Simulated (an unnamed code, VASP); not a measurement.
# Zn: VASP beside the unnamed code

```
Zn
1.0
     0.00000    1.93822    1.93822
     1.93822    0.00000    1.93822
     1.93822    1.93822    0.00000
Zn
1
Direct
  0.00000 0.00000 0.00000
```

Alike in both runs: task single point; functional PBE0; k mesh 8 × 8 × 8; occupations fermi-dirac, width 0.05 eV; no spin polarisation.

|  | VASP | unnamed code |
| --- | --- | --- |
| version | VASP 6.6.1 | unnamed code |
| potentials or method | VASP PAW PBE potentials, release 64 (Zn) | unnamed-code PAW |
| plane-wave cutoff (eV) | 520 | 420 |
| valence electrons in the cell | 12 | 12 |

```csv
,VASP,unnamed code,unnamed code less VASP
gap on the k mesh at the Fermi level (eV),none,none,-
pressure (GPa),3.1,3.2,+0.02
```

A gap of «none» marks a metal or a gap that the smearing closes.

Cost of the runs:

|  | VASP | unnamed code |
| --- | --- | --- |
| wall time | not given | 21 s |
| run on | 1 core | 2 threads |
| processor | Intel Xeon 6975P-C (Granite Rapids) | AMD EPYC 7R13 (Zen 3) |
| GPUs | none | 1 NVIDIA H100 GPU |
| launch command | `mpirun -np 1 vasp_std > vasp.out` | not recorded |

Each time is that of a single run on a host shared with other jobs, which can slow it. A time includes anything else that the run computed. The unnamed code was a development build.
